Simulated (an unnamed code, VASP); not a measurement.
**One calculation of AgO, two programs**

```
CELL_PARAMETERS angstrom
0.00000 2.36915 2.48761
2.36915 0.00000 2.48761
2.36915 2.36915 0.00000
ATOMIC_POSITIONS crystal
Ag 0.00000 0.00000 0.00000
O 0.75000 0.75000 0.75000
```

Alike in both runs: task single point; functional PBEsol; k mesh 18 × 18 × 18; occupations gaussian, width 0.15 eV; no spin polarisation.

```csv
,VASP,unnamed code
version,VASP 6.6.1,unnamed code
potentials or method,"VASP PAW PBE potentials, release 64 (Ag, O)","scalar-relativistic, plane waves, PAW"
plane-wave cutoff (eV),520,420
valence electrons in the cell,17,25
```

```csv
,VASP,unnamed code,unnamed code less VASP
gap on the k mesh at the Fermi level (eV),none,none,-
pressure (GPa),10.5,10.8,+0.25
"traceless stress, the component that is largest in VASP (GPa)",0.95,0.95,+0.006
```

VASP's potentials were made for PBE, not for PBEsol. A gap of «none» marks a metal or a gap that the smearing closes. VASP's potentials hold 17 valence electrons a cell and the unnamed code's 25, so a difference there can come from the potentials and not from the codes.

Time and hardware:

- unnamed code: 19 s of wall time on 1 thread of an Arm Neoverse V1, started by `dft run input.yaml --threads 1 --pin off --max-ram 2560MiB --backend cpu --events-out ev --progress --plain --runs-dir out`.

Each time is that of a single run on a host shared with other jobs, which can slow it. A time includes anything else that the run computed. The unnamed code was a development build.
